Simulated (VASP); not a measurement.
Write the native input for VASP 6.6.1 that does the following.

- Task: single point
- Functional: PBE
- Potentials or basis: VASP PAW PBE potentials, release 64 (Ti_sv, Te)
- Cutoff: 500 eV
- k mesh: 5 × 5 × 5
- Occupations: gaussian, width 0.05 eV
- Spin: collinear spin
- Starting moments: [1.95, -0.04] μB
- Hubbard terms: Ti d U = 8.0 eV, J = 0.5 eV
- Dipole correction: no
- LDAUTYPE: 1
- Hund's J: 0.5
- Further INCAR settings: ALGO = Normal; EDIFF = 1e-06; NBANDS = 20

The structure of TiTe lies in POSCAR:

```
TiTe
1.0
    0.0000000000      3.0500668100      3.0500668100
    3.0500668100      0.0000000000      3.0500668100
    3.0500668100      3.0500668100      0.0000000000
Ti Te
1 1
Direct
    0.5000000000      0.5000000000      0.5000000000
    0.0000000000      0.0000000000      0.0000000000
```

The input as run:

INCAR

```
ALGO     = Normal         # electronic algorithm
EDIFF    = 1E-6           # SCF threshold, eV
ENCUT    = 500            # plane-wave cutoff, eV
GGA      = PE             # functional
GGA_COMPAT= False        
ISIF     = 2              # what is computed and relaxed
ISMEAR   = 0              # smearing method
ISPIN    = 2              # spin polarisation
LASPH    = True           # aspherical terms in the spheres
LCHARG   = False          # write CHGCAR
LDAU     = True           # DFT+U
LDAUJ    = 0.5 0        
LDAUL    = 2 -1           # shell
LDAUPRINT= 1            
LDAUTYPE = 1            
LDAUU    = 8 0            # U, eV
LMAXMIX  = 4              # l up to which the mixer works
LORBIT   = 11             # projections on sites
LREAL    = False          # projectors in reciprocal space
LWAVE    = False          # write WAVECAR
MAGMOM   = 1.95 -0.04     # initial moments
NBANDS   = 20             # bands
NELM     = 200            # most SCF steps
PREC     = Accurate       # precision mode
SIGMA    = 0.05           # smearing width, eV
```

KPOINTS

```
k-points
0
Gamma
  5 5 5
```

Potentials or basis: VASP PAW PBE potentials, release 64 (Ti_sv, Te).

The run is started by

```bash
$ cat potpaw_PBE.64/Ti_sv/POTCAR potpaw_PBE.64/Te/POTCAR > POTCAR
$ mpirun -np 1 vasp_std > vasp.out
```

It gave:

```
Pressure                                              : -1.3 GPa
Band gap on the k mesh                                : zero (filled and empty bands overlap)
Net moment                                            : 2.00 μB per cell
Site moments                                          : Ti +1.72; Te -0.10 μB
Valence electrons inside the program's atomic spheres : Ti 10.03; Te 3.47
```

Caveat: spin-orbit coupling is left out, which moves the levels of the heavy elements; the U is typed as a test and isn't derived for this compound.

Wall time 12 s on 1 thread of Intel(R) Xeon(R) 6975P-C (Granite Rapids), on a shared host, peak memory 0.2 GiB.
